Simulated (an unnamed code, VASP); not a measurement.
## One calculation of AlRu, two programs

```
CELL_PARAMETERS angstrom
2.99160 0.00000 0.00000
0.00000 2.99160 0.00000
0.00000 0.00000 2.99160
ATOMIC_POSITIONS crystal
Al 0.00000 0.00000 0.00000
Ru 0.50000 0.50000 0.50000
```

Alike in both runs: task single point; functional PBE; k mesh 4 × 4 × 4; occupations fermi-dirac, width 0.08 eV; no spin polarisation.

|  | VASP | unnamed code |
| --- | --- | --- |
| version | VASP 6.6.1 | unnamed code |
| potentials or method | VASP PAW PBE potentials, release 64 (Al, Ru_pv), cutoff 520 eV | all-electron LAPW, scalar-relativistic |

```tsv
	VASP	unnamed code	unnamed code less VASP
pressure (GPa)	0.3	0.3	-0.02
```

The unnamed code ran all-electron here, and VASP with PAW potentials.

The k mesh is coarse, so the values compare programs but aren't converged.
